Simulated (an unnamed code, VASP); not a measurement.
## Ti in VASP and in the unnamed code

```xyz
4
Lattice="2.8999 -0.0004 0.0000 -1.4503 2.5117 0.0000 -0.0001 0.0000 9.1880" Properties=species:S:1:pos:R:3 pbc="T T T"
Ti   -0.0001    1.6745    1.1485
Ti    0.0005    1.6744    5.7425
Ti    1.4494    0.8370    3.4455
Ti    1.4494    0.8370    8.0395
```

Change from the starting cell: atom 2 moved 0.06 Å; relaxed back.

Alike in both runs: functional PBEsol; k mesh 12 × 12 × 4; occupations gaussian, width 0.15 eV; no spin polarisation.

The unnamed code relaxed the structure, and its values are those at the end. VASP's run is a single point on that final structure, the one shown.

```csv
,VASP,unnamed code
version,VASP 6.6.1,unnamed code
potentials or method,"VASP PAW PBE potentials, release 64 (Ti_sv)","scalar-relativistic, plane waves, PAW"
plane-wave cutoff (eV),520,420
valence electrons in the cell,48,48
```

|  | VASP | unnamed code | unnamed code less VASP |
| --- | --- | --- | --- |
| gap on the k mesh at the Fermi level (eV) | none | none | - |
| pressure (GPa) | -0.3 | 0.0 | +0.32 |

VASP's potentials were made for PBE, not for PBEsol. A gap of «none» marks a metal or a gap that the smearing closes.

Run times:

|  | VASP | unnamed code |
| --- | --- | --- |
| wall time | not given | 71 s |
| run on | 1 core | 2 threads |
| processor | Intel Xeon Platinum 8559C (Emerald Rapids) | Intel Xeon Platinum 8488C (Sapphire Rapids) |
| launch command | `mpirun -np 1 vasp_std > vasp.out` | `dft run input.yaml --threads 2 --pin off --max-ram 5120MiB --backend cpu --events-out ev --progress --plain --runs-dir out` |

Each time is that of a single run on a shared host, so it is rough. The unnamed code's time covers its whole relaxation, of 4 steps. The unnamed code was a development build.
